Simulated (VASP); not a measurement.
# Ge2Sb2Te (P3m1) in VASP: a series of runs

The runs below take Ge2Sb2Te through single point, with PBE.

All numbers are computed with VASP 6.6.1; they aren't measurements. Logs are shortened: lines on timing, memory, paths and dates and some standing lists are left out, and cuts for length are marked.

### Step 1. The cell of the first run

The structure is trigonal, space group P3m1 (No. 156). The conventional cell has a = 4.139 Å, b = 4.139 Å, c = 8.944 Å, α = 90.00°, β = 90.00°, γ = 120.00°. Ge (site symmetry 3m) has 6 Sb at 2.84 to 2.93 Å within 3.7 Å. Ge (site symmetry 3m) has 3 Sb at 2.95 Å and 3 Te at 3.03 Å within 3.9 Å. Sb (site symmetry 3m) has 3 Ge at 2.84 Å and 3 Te at 3.20 Å within 3.7 Å. Within 3.9 Å of Sb (site symmetry 3m) lie 6 Ge at 2.93 to 2.95 Å and 1 Te at 3.59 Å. Te (site symmetry 3m) has 3 Ge at 3.03 Å and 4 Sb at 3.20 to 3.59 Å within 4.0 Å.

### Step 2. Single point, PBE

Contents of INCAR:

```
SYSTEM = Ge2Sb2Te
ALGO = Normal ; EDIFF = 1E-6
ENCUT = 500 ; GGA = PE
GGA_COMPAT = .FALSE. ; ISIF = 2
ISMEAR = 0 ; LASPH = .TRUE.
LCHARG = .FALSE. ; LREAL = .FALSE.
LWAVE = .FALSE. ; NBANDS = 30
NELM = 120 ; PREC = Accurate
SIGMA = 0.2
```

Contents of KPOINTS:

```
k-points
0
G
  4 4 2
  0 0 0
```

Contents of POSCAR:

```
Ge2Sb2Te
1.0
    4.1388730562      0.0000000000      0.0000000000
   -2.0694365281      3.5843692097      0.0000000000
    0.0000000000      0.0000000000      8.9442078819
Ge Sb Te
2 2 1
Direct
    0.0000000000      0.0000000000      0.9980905284
    0.6666666667      0.3333333333      0.6158077065
    0.6666666667      0.3333333333      0.1700824757
    0.3333333333      0.6666666667      0.8085351977
    0.3333333333      0.6666666667      0.4074861016
```

Potentials or basis: VASP PAW PBE potentials, release 64 (Ge_d, Sb, Te).

Run with:

```
> cat potpaw_PBE.64/Ge_d/POTCAR potpaw_PBE.64/Sb/POTCAR potpaw_PBE.64/Te/POTCAR > POTCAR
> mpirun -np 1 vasp_std > vasp.out
```

OUTCAR:

```text
SYSTEM = Ge2Sb2Te
   EDIFF = 1E-6
   ENCUT = 500
   GGA = PE
   ISIF = 2
   ISMEAR = 0
   LASPH = .TRUE.
   LREAL = .FALSE.
   NELM = 120
   PREC = Accurate

 ion  position               nearest neighbor table
   1  0.000  0.000  0.998-   3 2.84   3 2.84   3 2.84   4 2.93   4 2.93   4 2.93
   2  0.667  0.333  0.616-   4 2.95   4 2.95   4 2.95   5 3.03   5 3.03   5 3.03
   3  0.667  0.333  0.170-   1 2.84   1 2.84   1 2.84   5 3.20   5 3.20   5 3.20
   4  0.333  0.667  0.809-   1 2.93   1 2.93   1 2.93   2 2.95   2 2.95   2 2.95   5 3.59
   5  0.333  0.667  0.407-   2 3.03   2 3.03   2 3.03   3 3.20   3 3.20   3 3.20   4 3.59

  LATTYP: Found a hexagonal cell.
 ALAT       =     4.1388730562
 C/A-ratio  =     2.1610249361

  Lattice vectors:

 A1 = (   4.1388730562,   0.0000000000,   0.0000000000)
 A2 = (  -2.0694365281,   3.5843692097,   0.0000000000)
 A3 = (   0.0000000000,   0.0000000000,   8.9442078819)

Analysis of symmetry for initial positions (statically):
=====================================================================
 Subroutine PRICEL returns:
 Original cell was already a primitive cell.

 Routine SETGRP: Setting up the symmetry group for a
 hexagonal supercell.

 Subroutine GETGRP returns: Found  6 space group operations
 (whereof  6 operations were pure point group operations)
 out of a pool of 24 trial point group operations.

The static configuration has the point symmetry C_3v.

Analysis of symmetry for dynamics (positions and initial velocities):
=====================================================================
 Subroutine PRICEL returns:
 Original cell was already a primitive cell.

 Routine SETGRP: Setting up the symmetry group for a
 hexagonal supercell.

 Subroutine GETGRP returns: Found  6 space group operations
 (whereof  6 operations were pure point group operations)
 out of a pool of 24 trial point group operations.

The dynamic configuration has the point symmetry C_3v.

 Subroutine INISYM returns: Found  6 space group operations
 (whereof  6 operations are pure point group operations),
 and found     1 'primitive' translations

----------------------------------------------------------------------------------------

                                     Primitive cell

  volume of cell :     132.6896

  direct lattice vectors                    reciprocal lattice vectors
     4.138873056  0.000000000  0.000000000     0.241611663  0.139494558  0.000000000
    -2.069436528  3.584369210  0.000000000     0.000000000  0.278989117  0.000000000
     0.000000000  0.000000000  8.944207882     0.000000000  0.000000000  0.111804199

  length of vectors
     4.138873056  4.138873056  8.944207882     0.278989117  0.278989117  0.111804199

  position of ions in fractional coordinates (direct lattice)
     0.000000000  0.000000000  0.998090528
     0.666666667  0.333333333  0.615807707
     0.666666667  0.333333333  0.170082476
     0.333333333  0.666666667  0.808535198
     0.333333333  0.666666667  0.407486102

  ion indices of the primitive-cell ions
   primitive index   ion index
                 1           1
                 2           2
                 3           3
                 4           4
                 5           5

----------------------------------------------------------------------------------------

 KPOINTS: k-points

Automatic generation of k-mesh.
 Grid dimensions read from file:
 generate k-points for:    4    4    2

 Generating k-lattice:

  Cartesian coordinates                     Fractional coordinates (reciprocal lattice)
     0.060402916  0.034873640  0.000000000     0.250000000 -0.000000000  0.000000000
     0.000000000  0.069747279  0.000000000     0.000000000  0.250000000  0.000000000
     0.000000000  0.000000000  0.055902100     0.000000000  0.000000000  0.500000000

  Length of vectors
     0.069747279  0.069747279  0.055902100

  Shift w.r.t. Gamma in fractional coordinates (k-lattice)
     0.000000000  0.000000000  0.000000000

 Subroutine IBZKPT returns following result:
 ===========================================

 Found      8 irreducible k-points:

 Following reciprocal coordinates:
            Coordinates               Weight
  0.000000  0.000000  0.000000      1.000000
  0.250000  0.000000  0.000000      6.000000
  0.500000  0.000000  0.000000      3.000000
  0.250000  0.250000  0.000000      6.000000
  0.000000  0.000000  0.500000      1.000000
  0.250000  0.000000  0.500000      6.000000
  0.500000  0.000000  0.500000      3.000000
  0.250000  0.250000  0.500000      6.000000
   k-points           NKPTS =      8   k-points in BZ     NKDIM =      8   number of bands    NBANDS=     30
   number of dos      NEDOS =    301   number of ions     NIONS =      5
   total plane-waves  NPLWV =  63000
   dimension x,y,z NGX =    30 NGY =   30 NGZ =   70
   dimension x,y,z NGXF=    60 NGYF=   60 NGZF=  140
   ions per type =               2   2   1
   NGX,Y,Z   is equivalent  to a cutoff of  12.05, 12.05, 13.01 a.u.
   NGXF,Y,Z  is equivalent  to a cutoff of  24.10, 24.10, 26.02 a.u.
 SYSTEM =  Ge2Sb2Te
   PREC   = accura    normal or accurate (medium, high low for compatibility)
   ISTART =      0    job   : 0-new  1-cont  2-samecut
   ICHARG =      2    charge: 1-file 2-atom 10-const
   ISPIN  =      1    spin polarized calculation?
   LNONCOLLINEAR =      F non collinear calculations
   LSORBIT =      F    spin-orbit coupling
   LASPH  =      T    aspherical Exc in radial PAW
   ENCUT  =  500.0 eV  36.75 Ry    6.06 a.u.   7.55  7.55 16.31*2*pi/ulx,y,z
   NELM   =    120;   NELMIN=  2; NELMDL= -5     # of ELM steps
   EDIFF  = 0.1E-05   stopping-criterion for ELM
   LREAL  =      F    real-space projection
   EDIFFG = 0.1E-04   stopping-criterion for IOM
   NSW    =      0    number of steps for IOM
   IBRION =     -1    ionic relax: 0-MD 1-quasi-New 2-CG
   NFREE  =      0    steps in history (QN), initial steepest desc. (CG)
   ISIF   =      2    stress and relaxation
   ISYM   =      2    0-nonsym 1-usesym 2-fastsym
   POTIM  = 0.5000    time-step for ionic-motion
   TEBEG  =    0.0;   TEEND  =   0.0 temperature during run
   PSTRESS=    0.0 pullay stress
   NELECT =      44.0000    total number of electrons
   NUPDOWN=      -1.0000    fix difference up-down
   EMIN   =  10.00;   EMAX   =-10.00  energy-range for DOS
   EFERMI =   0.00;   METHOD = LEGACY
   ISMEAR =     0;   SIGMA  =   0.20  broadening in eV -4-tet -1-fermi 0-gaus
   EFERMI_NEDOS =   21; number of points for ismear=-14 and -15
   IALGO  =     38    algorithm
   IMIX   =      4    mixing-type and parameters
     AMIX     =   0.40;   BMIX     =  1.00
     AMIX_MAG =   1.60;   BMIX_MAG =  1.00
  volume/ion in A,a.u.               =      26.54       179.09
  Fermi-wavevector in a.u.,A,eV,Ry     =   1.133131  2.141307 17.469690  1.283986
  Thomas-Fermi vector in A             =   2.269833
   LORBIT       =      0    0 simple, 1 ext, 2 COOP (PROOUT), +10 PAW based schemes
   GGA     = PE    functional components
   LHFCALC =     F    Hartree Fock is set to
   AEXX    =    0.0000 exact exchange contribution
   IVDW    =     0    specifies the selected vdW correction
   LEPSILON=     F    determine dielectric tensor
   LRPA    =     F    only Hartree local field effects (RPA)
 non-spin polarized calculation
 Gauss-broadening in eV      SIGMA  =   0.20
  energy-cutoff  :      500.00
  volume of cell :      132.69
 maximum number of plane-waves:      3416
   NGX = 15   NGY = 15   NGZ = 33

 number of electron      43.9999980 magnetization

 Free energy of the ion-electron system (eV)
  ---------------------------------------------------
  ext. energy  EPLUGINS =         0.00000000
  ---------------------------------------------------
  free energy    TOTEN  =       -19.75199887 eV

  energy without entropy =      -19.70777850  energy(sigma->0) =      -19.72988868

 E-fermi :   6.5999     XC(G=0):  -9.9221

 val. band max:        6.4204519049   @ k =   0.0000   0.0000   0.5000
 cond. band min:       6.6187108344   @ k =   0.2500   0.2500   0.0000
 fundamental gap:      0.1982589295
 Fermi energy:         6.5999239914

 k-point     1 :       0.0000    0.0000    0.0000
  band No.  band energies     occupation
      1     -18.1383      2.00000
      2     -18.1383      2.00000
      3     -18.1374      2.00000
      4     -18.1299      2.00000
      5     -18.1299      2.00000
      6     -17.9301      2.00000
[... 22 lines left out ...]
     29       9.8554      0.00000
     30      11.1946      0.00000

 k-point     2 :       0.2500    0.0000    0.0000
  band No.  band energies     occupation
      1     -18.1398      2.00000
      2     -18.1386      2.00000
      3     -18.1366      2.00000
      4     -18.1302      2.00000
      5     -18.1281      2.00000
      6     -17.9323      2.00000
[... 22 lines left out ...]
     29      10.9693      0.00000
     30      11.2817      0.00000

 k-point     3 :       0.5000    0.0000    0.0000
  band No.  band energies     occupation
      1     -18.1412      2.00000
      2     -18.1389      2.00000
      3     -18.1360      2.00000
      4     -18.1302      2.00000
      5     -18.1263      2.00000
      6     -17.9345      2.00000
[... 22 lines left out ...]
     29      11.3610      0.00000
     30      11.6851      0.00000

 k-point     4 :       0.2500    0.2500    0.0000
  band No.  band energies     occupation
      1     -18.1408      2.00000
      2     -18.1393      2.00000
      3     -18.1356      2.00000
      4     -18.1297      2.00000
      5     -18.1272      2.00000
      6     -17.9333      2.00000
[... 22 lines left out ...]
     29      11.7323      0.00000
     30      11.7848      0.00000

 k-point     5 :       0.0000    0.0000    0.5000
  band No.  band energies     occupation
      1     -18.1384      2.00000
      2     -18.1384      2.00000
      3     -18.1375      2.00000
      4     -18.1300      2.00000
      5     -18.1300      2.00000
      6     -17.9302      2.00000
[... 22 lines left out ...]
     29       9.9652      0.00000
     30      10.3510      0.00000

 k-point     6 :       0.2500    0.0000    0.5000
  band No.  band energies     occupation
      1     -18.1398      2.00000
      2     -18.1386      2.00000
      3     -18.1366      2.00000
      4     -18.1302      2.00000
      5     -18.1281      2.00000
      6     -17.9323      2.00000
[... 22 lines left out ...]
     29      11.0218      0.00000
     30      11.7509      0.00000

 k-point     7 :       0.5000    0.0000    0.5000
  band No.  band energies     occupation
      1     -18.1412      2.00000
      2     -18.1389      2.00000
      3     -18.1360      2.00000
      4     -18.1302      2.00000
      5     -18.1263      2.00000
      6     -17.9344      2.00000
[... 22 lines left out ...]
     29      11.2991      0.00000
     30      11.9226      0.00000

 k-point     8 :       0.2500    0.2500    0.5000
  band No.  band energies     occupation
      1     -18.1408      2.00000
      2     -18.1393      2.00000
      3     -18.1356      2.00000
      4     -18.1297      2.00000
      5     -18.1272      2.00000
      6     -17.9333      2.00000
[... 22 lines left out ...]
     29      11.9389      0.00000
     30      12.3746      0.00000

------------------------ aborting loop because EDIFF is reached ----------------------------------------

  FORCE on cell =-STRESS in cart. coord.  units (eV):
  Direction    XX          YY          ZZ          XY          YZ          ZX
  --------------------------------------------------------------------------------------
  -------------------------------------------------------------------------------------
  Total        0.2839264      0.2839264     -0.1278410      0.0000000      0.0000000     -0.0000000
  in kB        3.4283061      3.4283061     -1.5436334      0.0000000      0.0000000     -0.0000000
  external PRESSURE =       1.7709929 kB  Pullay stress =       0.0000000 kB

 VOLUME and BASIS-vectors are now :
 -----------------------------------------------------------------------------
  energy-cutoff  :      500.00
  volume of cell :      132.69
      direct lattice vectors                 reciprocal lattice vectors
     4.138873056  0.000000000  0.000000000     0.241611663  0.139494558  0.000000000
    -2.069436528  3.584369210  0.000000000     0.000000000  0.278989117  0.000000000
     0.000000000  0.000000000  8.944207882     0.000000000  0.000000000  0.111804199

 POSITION                                       TOTAL-FORCE (eV/Angst)
 -----------------------------------------------------------------------------------
      0.00000      0.00000      8.92713        -0.000000     -0.000000     -0.052173
      2.06944      1.19479      5.50791        -0.000000      0.000000     -0.030293
      2.06944      1.19479      1.52125         0.000000     -0.000000      0.040351
     -0.00000      2.38958      7.23171         0.000000     -0.000000      0.010742
     -0.00000      2.38958      3.64464         0.000000     -0.000000      0.031373
 -----------------------------------------------------------------------------------
    total drift:                               -0.000000      0.000000     -0.000234

  FREE ENERGIE OF THE ION-ELECTRON SYSTEM (eV)
  ---------------------------------------------------
  free  energy   TOTEN  =       -19.7519988656 eV

  energy  without entropy=      -19.7077784971  energy(sigma->0) =      -19.72988868
```

Run time: 25 s. Hardware: 1 thread of Intel Xeon 6975P-C, shared host; peak memory 0.25 GiB.

What came out:

```yaml
Free_energy: -19.7520 eV
Pressure: 0.2 GPa
Largest_force: 0.052 eV/Å
Band_gap_on_the_k_mesh: zero (band 22 reaches 7.01 eV, above the bottom of band 23 at 5.54 eV)
```

Forces in eV/Å, atoms in the order of the input:
```
Ge   0.000  0.000 -0.052
Ge   0.000  0.000 -0.030
Sb   0.000  0.000  0.040
Sb   0.000  0.000  0.011
Te   0.000  0.000  0.031
```

Caveat: the k points lie up to 0.44 Å⁻¹ apart; spin-orbit coupling is left out, which moves the levels of the heavy elements.

### Step 3. Single point, PBE

Contents of INCAR:

```
SYSTEM = Ge2Sb2Te
PREC = Accurate
ENCUT = 500
EDIFF = 1E-6
ISMEAR = 0
SIGMA = 0.1
LREAL = .FALSE.
LASPH = .TRUE.
NELM = 120
ALGO = Normal
ISIF = 2
LWAVE = .FALSE.
LCHARG = .FALSE.
GGA = PE
NBANDS = 30
GGA_COMPAT = .FALSE.
```

Contents of KPOINTS:

```
Automatic mesh
0
G
  6 6 2
  0 0 0
```

POSCAR is that of step 2.

Potentials or basis: VASP PAW PBE potentials, release 64 (Ge_d, Sb, Te).

Run with:

```
> cat potpaw_PBE.64/Ge_d/POTCAR potpaw_PBE.64/Sb/POTCAR potpaw_PBE.64/Te/POTCAR > POTCAR
> mpirun -np 1 vasp_std > vasp.out
```

Wall time 59 s (1 thread of Intel Xeon 6975P-C, shared host); peak memory 0.26 GiB.

The run converged. Its results:

```
Free energy            : -19.6976 eV
Pressure               : 0.2 GPa
Largest force          : 0.226 eV/Å
Band gap on the k mesh : zero (band 22 reaches 7.18 eV, above the bottom of band 23 at 5.54 eV)
```

Forces in eV/Å, atoms in the order of the input:
```
Ge   0.000  0.000 -0.169
Ge   0.000  0.000  0.109
Sb   0.000  0.000  0.226
Sb   0.000  0.000  0.015
Te   0.000  0.000 -0.181
```

Stress tensor (GPa, compression positive):
```
-0.55  0.00  0.00
 0.00 -0.55  0.00
 0.00  0.00  1.62
```

Levels at points of the mesh, in eV from the Fermi level:
```tsv
k point	band 18	band 19	band 20	band 21	band 22	band 23	band 24	band 25	band 26	band 27
(0.00, 0.00, 0.00)	-1.08	-0.63	-0.63	-0.23	0.50	0.50	1.40	1.48	1.48	2.34
(0.50, 0.00, 0.00)	-3.14	-2.14	-1.58	-1.46	-1.15	-0.97	0.82	1.72	2.49	3.51
(0.00, 0.00, 0.50)	-1.44	-0.33	-0.33	-0.10	-0.10	0.32	1.03	1.85	1.85	2.96
(0.50, 0.00, 0.50)	-3.85	-2.76	-2.53	-0.79	-0.72	0.51	1.05	1.78	2.23	3.14
```

Caveat: spin-orbit coupling is left out, which moves the levels of the heavy elements.
